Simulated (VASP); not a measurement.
Set up this calculation in VASP 6.6.1, as the native input.

| Quantity | Value |
| --- | --- |
| Task | single point |
| Functional | PBE |
| Potentials or basis | VASP PAW PBE potentials, release 64 (Si, B) |
| Cutoff | 500 eV |
| k mesh | 4 × 4 × 4 |
| Occupations | gaussian, width 0.2 eV |
| Spin | no spin polarisation |
| Dipole correction | no |
| Further INCAR settings | ALGO = Normal; EDIFF = 1e-06; NBANDS = 20 |

The structure of SiB6 lies in POSCAR:

```
SiB6
1.0
    2.8596294312     -3.1585123371      0.0000000000
    2.8596294312      3.1585123371      0.0000000000
    0.0000000000      0.0000000000      3.3764403038
Si B
1 6
Direct
    0.0000000000      0.0000000000      0.0000000000
    0.0000000000      0.5000000000      0.2496048923
    0.5000000000      0.0000000000      0.7503951077
    0.0000000000      0.5000000000      0.7503951077
    0.5000000000      0.0000000000      0.2496048923
    0.6355161506      0.3644838494      0.0000000000
    0.3644838494      0.6355161506      0.0000000000
```

The cell was generated, and may not be a known phase.

One way to write it, as run:

INCAR

```
SYSTEM = SiB6
PREC = Accurate
ENCUT = 500
EDIFF = 1E-6
ISMEAR = 0
SIGMA = 0.2
LREAL = .FALSE.
LASPH = .TRUE.
NELM = 120
ALGO = Normal
ISIF = 2
LWAVE = .FALSE.
LCHARG = .FALSE.
GGA = PE
NBANDS = 20
GGA_COMPAT = .FALSE.
```

KPOINTS

```
Automatic mesh
0
G
  4 4 4
  0 0 0
```

Potentials or basis: VASP PAW PBE potentials, release 64 (Si, B).

The run is started by

```console
$ cat potpaw_PBE.64/Si/POTCAR potpaw_PBE.64/B/POTCAR > POTCAR
$ mpirun -np 1 vasp_std > vasp.out
```

It gave:

* Pressure: -0.3 GPa
* Largest force: 0.026 eV/Å
* Band gap on the k mesh: zero (bands 11 and 12 overlap by 2.15 eV)

Caveat: the k points lie up to 0.47 Å⁻¹ apart, too coarse for converged energies and pressures of a metal.

It used 20 s of CPU time on 1 thread of Intel Xeon 8481C, with other jobs on the host.
